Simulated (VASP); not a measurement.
# AlAs (I-4m2) in VASP: a series of runs

Runs on AlAs. Level: PBEsol. Tasks: single point.

Everything below comes from runs of VASP 6.6.1. Logs are shortened: lines on timing, memory, paths and dates and some standing lists are left out, and cuts for length are marked.

## 1. The cell of the first run

The structure is tetragonal, space group I-4m2 (No. 119). The conventional cell has a = 3.903 Å, b = 3.903 Å, c = 5.661 Å, α = 90.00°, β = 90.00°, γ = 90.00°. Al (site symmetry -4m2) has 4 As at 2.41 Å within 3.2 Å. Within 3.2 Å of As (site symmetry -4m2) lie 4 Al at 2.41 Å.

## 2. Single point, PBEsol (strain -0.025 along x and y, +0.000 along z)

File INCAR:

```
PREC = Accurate ; ENCUT = 500
EDIFF = 1E-6 ; ISMEAR = 0
SIGMA = 0.05 ; LREAL = False
LASPH = True ; NELM = 120
ALGO = Normal ; ISIF = 2
LWAVE = False ; LCHARG = False
GGA = PS ; NBANDS = 11
GGA_COMPAT = False
```

File KPOINTS:

```
regular mesh
0
Gamma
  8 8 8
```

File POSCAR:

```
AlAs
1.0
    0.0000000000      2.7596400000      2.8304000000
    2.7596400000      0.0000000000      2.8304000000
    2.7596400000      2.7596400000      0.0000000000
Al As
1 1
Direct
    0.0000000000      0.0000000000      0.0000000000
    0.7500000000      0.7500000000      0.7500000000
```

Potentials or basis: VASP PAW PBE potentials, release 64 (Al, As).

Run with:

```
> cat potpaw_PBE.64/Al/POTCAR potpaw_PBE.64/As/POTCAR > POTCAR
> mpirun -np 1 vasp_std > vasp.out
```

OUTCAR:

```text
PREC = Accurate
   ENCUT = 500
   EDIFF = 1E-6
   ISMEAR = 0
   LREAL = False
   LASPH = True
   NELM = 120
   ISIF = 2
   GGA = PS

 ion  position               nearest neighbor table
   1  0.000  0.000  0.000-   2 2.41   2 2.41   2 2.41   2 2.41
   2  0.750  0.750  0.750-   1 2.41   1 2.41   1 2.41   1 2.41

  LATTYP: Found a body centered tetragonal cell.
 ALAT       =     3.9027203153
 C/A-ratio  =     1.4504754486

  Lattice vectors:

 A1 = (  -2.7596400000,   0.0000000000,   2.8304000000)
 A2 = (   2.7596400000,   0.0000000000,   2.8304000000)
 A3 = (   0.0000000000,   2.7596400000,  -2.8304000000)

Analysis of symmetry for initial positions (statically):
=====================================================================
 Subroutine PRICEL returns:
 Original cell was already a primitive cell.

 Routine SETGRP: Setting up the symmetry group for a
 body centered tetragonal supercell.

 Subroutine GETGRP returns: Found  8 space group operations
 (whereof  8 operations were pure point group operations)
 out of a pool of 16 trial point group operations.

The static configuration has the point symmetry D_2d.

Analysis of symmetry for dynamics (positions and initial velocities):
=====================================================================
 Subroutine PRICEL returns:
 Original cell was already a primitive cell.

 Routine SETGRP: Setting up the symmetry group for a
 body centered tetragonal supercell.

 Subroutine GETGRP returns: Found  8 space group operations
 (whereof  8 operations were pure point group operations)
 out of a pool of 16 trial point group operations.

The dynamic configuration has the point symmetry D_2d.

 Subroutine INISYM returns: Found  8 space group operations
 (whereof  8 operations are pure point group operations),
 and found     1 'primitive' translations

----------------------------------------------------------------------------------------

                                     Primitive cell

  volume of cell :      43.1105

  direct lattice vectors                    reciprocal lattice vectors
     0.000000000  2.759640000  2.830400000    -0.181183053  0.181183053  0.176653477
     2.759640000  0.000000000  2.830400000     0.181183053 -0.181183053  0.176653477
     2.759640000  2.759640000  0.000000000     0.181183053  0.181183053 -0.176653477

  length of vectors
     3.953071855  3.953071855  3.902720315     0.311225076  0.311225076  0.311225076

  position of ions in fractional coordinates (direct lattice)
     0.000000000  0.000000000  0.000000000
[... 82 lines left out ...]
   IBRION =     -1    ionic relax: 0-MD 1-quasi-New 2-CG
   NFREE  =      0    steps in history (QN), initial steepest desc. (CG)
   ISIF   =      2    stress and relaxation
   ISYM   =      2    0-nonsym 1-usesym 2-fastsym
   POTIM  = 0.5000    time-step for ionic-motion
   TEBEG  =    0.0;   TEEND  =   0.0 temperature during run
   PSTRESS=    0.0 pullay stress
   NELECT =       8.0000    total number of electrons
   NUPDOWN=      -1.0000    fix difference up-down
   EMIN   =  10.00;   EMAX   =-10.00  energy-range for DOS
   EFERMI =   0.00;   METHOD = LEGACY
   ISMEAR =     0;   SIGMA  =   0.05  broadening in eV -4-tet -1-fermi 0-gaus
   EFERMI_NEDOS =   21; number of points for ismear=-14 and -15
   IALGO  =     38    algorithm
   IMIX   =      4    mixing-type and parameters
     AMIX     =   0.40;   BMIX     =  1.00
     AMIX_MAG =   1.60;   BMIX_MAG =  1.00
  volume/ion in A,a.u.               =      21.56       145.46
  Fermi-wavevector in a.u.,A,eV,Ry     =   0.933779  1.764586 11.863499  0.871943
  Thomas-Fermi vector in A             =   2.060515
   LORBIT       =      0    0 simple, 1 ext, 2 COOP (PROOUT), +10 PAW based schemes
   GGA     = PS    functional components
   LHFCALC =     F    Hartree Fock is set to
   AEXX    =    0.0000 exact exchange contribution
   IVDW    =     0    specifies the selected vdW correction
   LEPSILON=     F    determine dielectric tensor
   LRPA    =     F    only Hartree local field effects (RPA)
 non-spin polarized calculation
 Gauss-broadening in eV      SIGMA  =   0.05
  energy-cutoff  :      500.00
  volume of cell :       43.11
 maximum number of plane-waves:      1106
 NGX is ok and might be reduce to    30
   NGX = 15   NGY = 15   NGZ = 15

 number of electron       8.0000000 magnetization

 Free energy of the ion-electron system (eV)
  ---------------------------------------------------
  ext. energy  EPLUGINS =         0.00000000
  ---------------------------------------------------
  free energy    TOTEN  =       -10.02041454 eV

  energy without entropy =      -10.02041454  energy(sigma->0) =      -10.02041454

 E-fermi :   4.5305     XC(G=0):  -9.3924

 val. band max:        4.2878541719   @ k =   0.0000   0.0000   0.0000
 cond. band min:       5.4282693196   @ k =   0.5000   0.0000   0.5000
 fundamental gap:      1.1404151477
 Fermi energy:         4.5304753923

 k-point     1 :       0.0000    0.0000    0.0000
  band No.  band energies     occupation
      1      -7.9369      2.00000
      2       4.1558      2.00000
      3       4.2879      2.00000
      4       4.2879      2.00000
      5       6.6202      0.00000
      6       8.5844      0.00000
      7       8.5844      0.00000
      8       8.6183      0.00000
      9      13.0781      0.00000
     10      13.2413      0.00000
     11      13.5783      0.00000
[... 309 lines left out ...]
 k-point    24 :       0.3750   -0.0000    0.1250
  band No.  band energies     occupation
      1      -6.7809      2.00000
      2      -0.3834      2.00000
      3       2.8737      2.00000
      4       3.0498      2.00000
      5       7.3350      0.00000
      6       8.9250      0.00000
      7       9.9376      0.00000
      8      10.4578      0.00000
      9      13.5299      0.00000
     10      14.6885      0.00000
     11      15.0340      0.00000

 [... further k-points ...]
[... 5 lines left out ...]
  --------------------------------------------------------------------------------------
  -------------------------------------------------------------------------------------
  Total        1.4849613      1.4849613      1.1164177      0.0000000      0.0000000      0.0000000
  in kB       55.1877950     55.1877950     41.4910693      0.0000000      0.0000000      0.0000000
  external PRESSURE =      50.6222198 kB  Pullay stress =       0.0000000 kB

 VOLUME and BASIS-vectors are now :
 -----------------------------------------------------------------------------
  energy-cutoff  :      500.00
  volume of cell :       43.11
      direct lattice vectors                 reciprocal lattice vectors
     0.000000000  2.759640000  2.830400000    -0.181183053  0.181183053  0.176653477
     2.759640000  0.000000000  2.830400000     0.181183053 -0.181183053  0.176653477
     2.759640000  2.759640000  0.000000000     0.181183053  0.181183053 -0.176653477

 POSITION                                       TOTAL-FORCE (eV/Angst)
 -----------------------------------------------------------------------------------
      0.00000      0.00000      0.00000         0.000000      0.000000     -0.000000
      4.13946      4.13946      4.24560        -0.000000     -0.000000      0.000000
 -----------------------------------------------------------------------------------
    total drift:                                0.000000      0.000000     -0.000000

  FREE ENERGIE OF THE ION-ELECTRON SYSTEM (eV)
  ---------------------------------------------------
  free  energy   TOTEN  =       -10.0204145425 eV

  energy  without entropy=      -10.0204145425  energy(sigma->0) =      -10.02041454
```

stdout:

```text
POSCAR found type information on POSCAR AlAs
 POSCAR found :  2 types and       2 ions
 scaLAPACK will be used
 -----------------------------------------------------------------------------
|                                                                             |
|                                                                             |
|     You enforced a specific xc type in the INCAR file but a different       |
|     I HOPE YOU KNOW WHAT YOU ARE DOING!                                     |
|                                                                             |
 -----------------------------------------------------------------------------

 LDA part: xc-table for (Slater+PW92), standard interpolation
 POSCAR, INCAR and KPOINTS ok, starting setup
 FFT: planning ... GRIDC
 FFT: planning ... GRID_SOFT
 FFT: planning ... GRID
 WAVECAR not read
 entering main loop
```

Wall time 14 s (1 thread of AMD EPYC 9R45 (Zen 5), shared host); peak memory 0.15 GiB.

What came out:

```yaml
Free_energy: -10.0204 eV
Pressure: 5.1 GPa
Band_gap_on_the_k_mesh: 1.14 eV, indirect (least direct gap 2.33 eV)
```

Levels at points of the mesh, in eV from the valence-band top:
```csv
k point,band 2,band 3,band 4,band 5,band 6,band 7
"(0.00, 0.00, 0.00)",-0.13,0.00,0.00,2.33,4.30,4.30
"(0.50, 0.00, 0.00)",-5.88,-1.02,-0.80,2.21,4.53,4.73
"(0.50, 0.50, 0.00)",-5.79,-2.22,-2.22,1.27,2.33,10.66
"(0.50, 0.00, 0.50)",-5.61,-2.41,-2.40,1.14,2.09,10.32
```

Caveat: the cell differs from its parent crystal (strain -0.025 along x and y, +0.000 along z); the PAW data sets were made with another functional, which shifts forces and pressure a little.

## 3. Single point, PBEsol (strain +0.000 along x and y, -0.025 along z)

File INCAR:

```
PREC = Accurate
ENCUT = 500
EDIFF = 1E-6
ISMEAR = 0
SIGMA = 0.05
LREAL = False
LASPH = True
NELM = 120
ALGO = Normal
ISIF = 2
LWAVE = False
LCHARG = False
GGA = PS
NBANDS = 11
GGA_COMPAT = False
```

KPOINTS is that of step 2.

File POSCAR:

```
AlAs
1.0
    0.0000000000      2.8304000000      2.7596400000
    2.8304000000      0.0000000000      2.7596400000
    2.8304000000      2.8304000000      0.0000000000
Al As
1 1
Direct
    0.0000000000      0.0000000000      0.0000000000
    0.7500000000      0.7500000000      0.7500000000
```

Potentials or basis: VASP PAW PBE potentials, release 64 (Al, As).

Run with:

```
> cat potpaw_PBE.64/Al/POTCAR potpaw_PBE.64/As/POTCAR > POTCAR
> mpirun -np 1 vasp_std > vasp.out
```

It took 16 s on 1 thread of AMD EPYC 9R45 (Zen 5), shared host; peak memory 0.15 GiB.

It converged, with:

```
Free energy            : -10.0478 eV
Pressure               : 2.8 GPa
Band gap on the k mesh : 1.11 eV, indirect (least direct gap 2.09 eV)
```

Stress tensor (GPa, compression positive):
```
2.41 0.00 0.00
0.00 2.41 0.00
0.00 0.00 3.64
```

Levels at points of the mesh, in eV from the valence-band top:
```csv
k point,band 1,band 2,band 3,band 4,band 5,band 6,band 7,band 8
"(0.00, 0.00, 0.00)",-12.11,-0.12,-0.12,0.00,2.09,4.20,4.24,4.24
"(0.50, 0.00, 0.00)",-10.62,-5.80,-1.03,-0.82,2.08,4.46,4.69,7.55
"(0.50, 0.50, 0.00)",-9.99,-5.50,-2.44,-2.44,1.11,1.98,10.36,10.36
"(0.50, 0.00, 0.50)",-10.08,-5.67,-2.26,-2.26,1.24,2.22,10.14,10.64
```

Caveat: the cell differs from its parent crystal (strain +0.000 along x and y, -0.025 along z); the PAW data sets were made with another functional, which shifts forces and pressure a little. A k mesh can miss the band edges.

## 4. Single point, PBEsol (strain -0.025 along x and y, +0.025 along z)

File INCAR:

```
SYSTEM = AlAs
  ALGO = Normal
  EDIFF = 1E-6
  ENCUT = 500
  GGA = PS
  GGA_COMPAT = .FALSE.
  ISIF = 2
  ISMEAR = 0
  LASPH = .TRUE.
  LCHARG = .FALSE.
  LREAL = .FALSE.
  LWAVE = .FALSE.
  NBANDS = 11
  NELM = 120
  PREC = Accurate
  SIGMA = 0.05
```

File KPOINTS:

```
k-points
0
G
  8 8 8
  0 0 0
```

File POSCAR:

```
AlAs
1.0
    0.0000000000      2.7596400000      2.9011600000
    2.7596400000      0.0000000000      2.9011600000
    2.7596400000      2.7596400000      0.0000000000
Al As
1 1
Direct
    0.0000000000      0.0000000000      0.0000000000
    0.7500000000      0.7500000000      0.7500000000
```

Run with:

```
> cat potpaw_PBE.64/Al/POTCAR potpaw_PBE.64/As/POTCAR > POTCAR
> mpirun -np 1 vasp_std > vasp.out
```

Wall time 13 s (1 thread of AMD EPYC 9R45 (Zen 5), shared host); peak memory 0.15 GiB.

The run converged. Its results:

```
Free energy            : -10.0372 eV
Pressure               : 2.8 GPa
Band gap on the k mesh : 1.10 eV, indirect (least direct gap 2.07 eV)
```

Stress tensor (GPa, compression positive):
```
3.79 0.00 0.00
0.00 3.79 0.00
0.00 0.00 0.86
```

Levels at points of the mesh, in eV from the valence-band top:
| k point | band 2 | band 3 | band 4 | band 5 | band 6 | band 7 |
| --- | --- | --- | --- | --- | --- | --- |
| (0.00, 0.00, 0.00) | -0.27 | 0.00 | 0.00 | 2.07 | 4.20 | 4.20 |
| (0.50, 0.00, 0.00) | -5.81 | -1.15 | -0.72 | 2.02 | 4.42 | 4.77 |
| (0.50, 0.50, 0.00) | -5.85 | -2.10 | -2.10 | 1.36 | 2.44 | 10.45 |
| (0.50, 0.00, 0.50) | -5.51 | -2.45 | -2.44 | 1.10 | 1.97 | 9.79 |

Caveat: the cell differs from its parent crystal (strain -0.025 along x and y, +0.025 along z); the PAW data sets were made with another functional, which shifts forces and pressure a little. A k mesh can miss the band edges.

## 5. Single point, PBEsol (strain +0.000 along x and y, +0.025 along z)

File INCAR:

```
ALGO = Normal
EDIFF = 1E-6
ENCUT = 500
GGA = PS
GGA_COMPAT = False
ISIF = 2
ISMEAR = 0
LASPH = True
LCHARG = False
LREAL = False
LWAVE = False
NBANDS = 11
NELM = 120
PREC = Accurate
SIGMA = 0.05
```

File KPOINTS:

```
k-points
0
Gamma
  8 8 8
```

File POSCAR:

```
AlAs
1.0
    0.0000000000      2.8304000000      2.9011600000
    2.8304000000      0.0000000000      2.9011600000
    2.8304000000      2.8304000000      0.0000000000
Al As
1 1
Direct
    0.0000000000      0.0000000000      0.0000000000
    0.7500000000      0.7500000000      0.7500000000
```

Run with:

```
> cat potpaw_PBE.64/Al/POTCAR potpaw_PBE.64/As/POTCAR > POTCAR
> mpirun -np 1 vasp_std > vasp.out
```

It took 14 s on 1 thread of AMD EPYC 9R45 (Zen 5), shared host; peak memory 0.15 GiB.

It converged, with:

```
Free energy            : -10.0597 eV
Pressure               : -1.0 GPa
Band gap on the k mesh : 1.28 eV, indirect (least direct gap 1.74 eV)
```

Stress tensor (GPa, compression positive):
```
-0.51  0.00  0.00
 0.00 -0.51  0.00
 0.00  0.00 -1.91
```

Levels at points of the mesh, in eV from the valence-band top:
```csv
k point,band 1,band 2,band 3,band 4,band 5,band 6,band 7,band 8,band 9
"(0.00, 0.00, 0.00)",-11.79,-0.12,0.00,0.00,1.74,4.17,4.17,4.21,8.53
"(0.50, 0.00, 0.00)",-10.42,-5.54,-0.95,-0.75,1.93,4.49,4.67,7.49,10.77
"(0.50, 0.50, 0.00)",-9.94,-5.50,-2.06,-2.06,1.40,2.32,10.07,10.07,11.21
"(0.50, 0.00, 0.50)",-9.87,-5.35,-2.23,-2.23,1.28,2.10,9.80,10.23,11.37
```

Caveat: the cell differs from its parent crystal (strain +0.000 along x and y, +0.025 along z); the PAW data sets were made with another functional, which shifts forces and pressure a little. A k mesh can miss the band edges.

[end of part 1 of 2]
